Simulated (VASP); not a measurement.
# BAs (P6_3/mmc) in VASP: notebook, part 2 of 2

VASP 6.6.1. Earlier steps stand in the parts before.

## Step 4: Relaxation of cell and atoms, r2SCAN

This run uses another cell than the first one, of 15.42 Å³/atom.

POSCAR

```
BAs
1.0
    2.9593358611      0.0000000000      0.0000000000
   -1.4796679306      2.5628600341      0.0000000000
    0.0000000000      0.0000000000      8.1342800726
B As
2 2
Direct
    0.3333333333      0.6666666667      0.2500000000
    0.6666666667      0.3333333333      0.7500000000
    0.3333333333      0.6666666667      0.7500000000
    0.6666666667      0.3333333333      0.2500000000
```

INCAR.step1

```
ALGO = Normal
EDIFF = 1E-4
ENCUT = 600
GGA = PE
ISMEAR = 0
LASPH = T
LCHARG = F
LREAL = F
LWAVE = T
NELM = 60
PREC = Accurate
SIGMA = 0.1
```

INCAR.step2

```
ALGO = Normal
EDIFF = 1E-6
EDIFFG = -0.05
ENCUT = 600
IBRION = 2
ISIF = 3
ISMEAR = 0
ISTART = 1
LASPH = T
LCHARG = F
LMIXTAU = T
LREAL = F
LWAVE = F
METAGGA = R2SCAN
NELM = 60
NSW = 80
PREC = Accurate
SIGMA = 0.1
```

KPOINTS

```
k-points
0
Gamma
  6 6 4
```

Launch:

```sh
cat potpaw_PBE.64/B/POTCAR potpaw_PBE.64/As/POTCAR > POTCAR
cp INCAR.step1 INCAR
mpirun -np 1 vasp_std > vasp.out
cp INCAR.step2 INCAR
mpirun -np 1 vasp_std > vasp.out
```

Wall time 18 min (1 thread of Intel Xeon Platinum 8175M at 2.50GHz (Skylake/Cascade Lake), shared host); peak memory 0.22 GiB.

Results (log left out):

| Property | Result |
| --- | --- |
| Free energy | -42.8778 eV |
| Relaxed volume | 20.44 Å³/atom |
| Relaxed cell | a = 3.367 Å, b = 3.367 Å, c = 8.327 Å, α = 90.00°, β = 90.00°, γ = 120.00° |
| Space group after relaxing (to 0.1 Å) | P6_3/mmc (No. 194) |
| Pressure after relaxing | 0.3 GPa |
| Band gap on the k mesh | 0.94 eV |

Stress tensor (GPa, compression positive):
```
0.22 0.00 0.00
0.00 0.22 0.00
0.00 0.00 0.35
```

Final structure:
```
CELL_PARAMETERS angstrom
3.36698 0.00000 0.00000
-1.68349 2.91589 0.00000
0.00000 0.00000 8.32669
ATOMIC_POSITIONS crystal
B 0.33333 0.66667 0.25000
B 0.66667 0.33333 0.75000
As 0.33333 0.66667 0.75000
As 0.66667 0.33333 0.25000
```

Levels at points of the mesh, in eV from the valence-band top:
```tsv
k point	band 4	band 5	band 6	band 7	band 8	band 9	band 10	band 11	band 12
(0.00, 0.00, 0.00)	-3.29	-1.57	-1.57	-1.51	-1.51	3.76	4.28	4.65	5.13
(0.50, 0.00, 0.00)	-8.64	-3.78	-3.71	-1.65	-0.42	1.01	2.49	2.75	3.03
(0.00, 0.00, 0.50)	-4.17	-1.54	-1.54	-1.54	-1.54	4.39	4.39	5.20	5.20
(0.50, 0.00, 0.50)	-8.69	-3.75	-3.75	-1.08	-1.08	1.61	1.61	2.89	2.89
```

Caveat: the volume moved by over 15 % at a fixed basis, so the end points are rough; the PAW data sets were made with another functional, which shifts forces and pressure a little. A k mesh can miss the band edges.

## Step 5: Relaxation of cell and atoms, r2SCAN

POSCAR

```
BAs
1.0
    3.3657890960      0.0000000000      0.0000000000
   -1.6828945480      2.9148588609      0.0000000000
    0.0000000000      0.0000000000      8.4730955965
B As
2 2
Direct
    0.3333333333      0.6666666667      0.2500000000
    0.6666666667      0.3333333333      0.7500000000
    0.3333333333      0.6666666667      0.7500000000
    0.6666666667      0.3333333333      0.2500000000
```

INCAR.step1

```
SYSTEM = BAs
ALGO     = Normal         ! electronic algorithm
EDIFF    = 1E-4           ! SCF threshold, eV
ENCUT    = 600            ! plane-wave cutoff, eV
GGA      = PE             ! functional
ISMEAR   = 0              ! smearing method
LASPH    = .True.         ! aspherical terms in the spheres
LCHARG   = .False.        ! write CHGCAR
LREAL    = .False.        ! projectors in reciprocal space
LWAVE    = .True.         ! write WAVECAR
NELM     = 100            ! most SCF steps
PREC     = Accurate       ! precision mode
SIGMA    = 0.02           ! smearing width, eV
```

INCAR.step2

```
SYSTEM = BAs
ALGO     = Normal         ! electronic algorithm
EDIFF    = 1E-6           ! SCF threshold, eV
EDIFFG   = -0.01          ! ionic threshold
ENCUT    = 600            ! plane-wave cutoff, eV
IBRION   = 2              ! ionic algorithm
ISIF     = 3              ! what is computed and relaxed
ISMEAR   = 0              ! smearing method
ISTART   = 1            
LASPH    = .True.         ! aspherical terms in the spheres
LCHARG   = .False.        ! write CHGCAR
LMIXTAU  = .True.       
LREAL    = .False.        ! projectors in reciprocal space
LWAVE    = .False.        ! write WAVECAR
METAGGA  = R2SCAN         ! meta-GGA
NELM     = 100            ! most SCF steps
NSW      = 80             ! ionic steps
PREC     = Accurate       ! precision mode
SIGMA    = 0.02           ! smearing width, eV
```

KPOINTS

```
k-points
0
Gamma
  12 12 4
  0 0 0
```

Launch:

```sh
cat potpaw_PBE.64/B/POTCAR potpaw_PBE.64/As/POTCAR > POTCAR
cp INCAR.step1 INCAR
mpirun -np 1 vasp_std > vasp.out
cp INCAR.step2 INCAR
mpirun -np 1 vasp_std > vasp.out
```

Run time: 34 min. Hardware: 1 thread of Intel Xeon Platinum 8175M at 2.50GHz (Skylake/Cascade Lake), shared host; peak memory 0.29 GiB.

It converged, with:

```yaml
Free_energy: -42.8959 eV
Relaxed_volume: 21.26 Å³/atom
Relaxed_cell: a = 3.368 Å, b = 3.368 Å, c = 8.655 Å, α = 90.00°, β = 90.00°, γ = 120.00°
Space_group_after_relaxing_to_0.1_Å: P6_3/mmc (No. 194)
Energy_gained_by_relaxing: 0.5 meV/atom
Ionic_steps: 6
Pressure_after_relaxing: 0.1 GPa
Band_gap_on_the_k_mesh: 0.95 eV
```

The path:
| step | energy change (eV) | largest force (eV/Å) | pressure (GPa) | volume (Å³) |
| --- | --- | --- | --- | --- |
| 1 | 0.0000 | 0.0000 | 0.33 | 83.13 |
| 2 | 0.0000 | 0.0000 | -0.27 | 83.65 |
| 3 | -0.0003 | 0.0000 | 0.03 | 83.39 |
| 4 | -0.0006 | 0.0000 | 0.03 | 83.56 |
| 5 | -0.0013 | 0.0000 | 0.04 | 84.05 |
| 6 | -0.0020 | 0.0000 | 0.06 | 85.03 |

Final structure:
```cif
data_structure
_symmetry_space_group_name_H-M 'P 1'
_symmetry_Int_Tables_number 1
_cell_length_a 3.3682
_cell_length_b 3.3682
_cell_length_c 8.6548
_cell_angle_alpha 90.000
_cell_angle_beta 90.000
_cell_angle_gamma 120.000
_cell_volume 85.03
loop_
_atom_site_label
_atom_site_type_symbol
_atom_site_fract_x
_atom_site_fract_y
_atom_site_fract_z
_atom_site_occupancy
B1 B 0.33333 0.66667 0.25000 1
B2 B 0.66667 0.33333 0.75000 1
As1 As 0.33333 0.66667 0.75000 1
As2 As 0.66667 0.33333 0.25000 1
```

Levels at points of the mesh, in eV from the valence-band top:
```tsv
k point	band 5	band 6	band 7	band 8	band 9	band 10	band 11	band 12
(0.00, 0.00, 0.00)	-1.57	-1.57	-1.53	-1.53	3.62	4.30	4.58	5.14
(0.50, 0.00, 0.00)	-3.78	-3.73	-1.54	-0.55	1.11	2.33	2.78	2.98
(0.00, 0.00, 0.50)	-1.55	-1.55	-1.55	-1.55	4.37	4.37	5.19	5.19
(0.50, 0.00, 0.50)	-3.75	-3.75	-1.08	-1.08	1.62	1.62	2.88	2.88
```

Caveat: the PAW data sets were made with another functional, which shifts forces and pressure a little.

## Step 6: Summary

```tsv
task	cell	k mesh	cutoff (eV)	smearing	gap on the mesh (eV)	pressure (GPa)	relaxed volume (Å³/atom)
single point	a = 3.366, b = 3.366, c = 8.473 Å, angles 90.0, 90.0, 120.0°, 4 atoms	6 × 6 × 4	520	gaussian 0.1 eV	0.95	0.3	-
single point	a = 3.366, b = 3.366, c = 8.689 Å, angles 90.0, 90.0, 120.0°, 4 atoms	12 × 12 × 4	520	gaussian 0.02 eV	0.95	0.2	-
relaxation of cell and atoms	relaxed from a = 2.959, b = 2.959, c = 8.134 Å, angles 90.0, 90.0, 120.0°, 4 atoms	6 × 6 × 4	600	gaussian 0.1 eV	0.94	0.3	20.44
relaxation of cell and atoms	relaxed from a = 3.366, b = 3.366, c = 8.473 Å, angles 90.0, 90.0, 120.0°, 4 atoms	12 × 12 × 4	600	gaussian 0.02 eV	0.95	0.1	21.26
```

Alike in all rows: level r2SCAN; potentials or basis VASP PAW PBE potentials, release 64 (B, As); no spin polarisation.

Caveats: the PAW data sets were made with another functional, which shifts forces and pressure a little; the volume moved by over 15 % at a fixed basis, so the end points are rough (at least some runs).

Absolute energies hang on the potentials; compare differences alone.
